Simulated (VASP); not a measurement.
Write the native input for VASP 6.6.1 that does the following.

```
Task                   : single point
Functional             : PBE
Potentials or basis    : VASP PAW PBE potentials, release 64 (Zr_sv, Ti_sv, B)
Cutoff                 : 500 eV
k mesh                 : 5 × 5 × 3
Occupations            : gaussian, width 0.2 eV
Spin                   : no spin polarisation
Dipole correction      : no
Further INCAR settings : ALGO = Normal; EDIFF = 1e-06; NBANDS = 32
```

The structure of ZrTi2B3 lies in POSCAR:

```
ZrTi2B3
1.0
    4.2892662334      0.0000000000      0.0000000000
   -2.1446331167      3.7146135217      0.0000000000
    0.0000000000      0.0000000000      4.6692294438
Zr Ti B
1 2 3
Direct
    0.0000000000      0.0000000000      0.0000000000
    0.3333333333      0.6666666667      0.5000000000
    0.6666666667      0.3333333333      0.5000000000
    0.0000000000      0.0000000000      0.5000000000
    0.3333333333      0.6666666667      0.0000000000
    0.6666666667      0.3333333333      0.0000000000
```

The cell was generated, and may not be a known phase.

These files were run (other wordings do the same):

INCAR

```
SYSTEM = ZrTi2B3
ALGO = Normal
EDIFF = 1E-6
ENCUT = 500
GGA = PE
GGA_COMPAT = .FALSE.
ISIF = 2
ISMEAR = 0
LASPH = .TRUE.
LCHARG = .TRUE.
LELF = .TRUE.
LREAL = .FALSE.
LVHAR = .TRUE.
LWAVE = .FALSE.
NBANDS = 32
NELM = 120
PREC = Accurate
SIGMA = 0.2
```

KPOINTS

```
k-points
0
G
  5 5 3
  0 0 0
```

Potentials or basis: VASP PAW PBE potentials, release 64 (Zr_sv, Ti_sv, B).

The run is started by

```bash
$ cat potpaw_PBE.64/Zr_sv/POTCAR potpaw_PBE.64/Ti_sv/POTCAR potpaw_PBE.64/B/POTCAR > POTCAR
$ mpirun -np 1 vasp_std > vasp.out
```

It gave:

* Pressure: 0.4 GPa
* Band gap on the k mesh: zero (an odd number of electrons rules out a gap without spin polarisation)

Caveat: the k points lie up to 0.45 Å⁻¹ apart, too coarse for converged energies and pressures of a metal; an odd number of electrons without spin polarisation forces a metal; a magnetic or distorted state may lie lower.

Run time: 28 s on 1 thread of Intel Xeon 8481C, with other jobs on the host, peak memory 0.19 GiB.
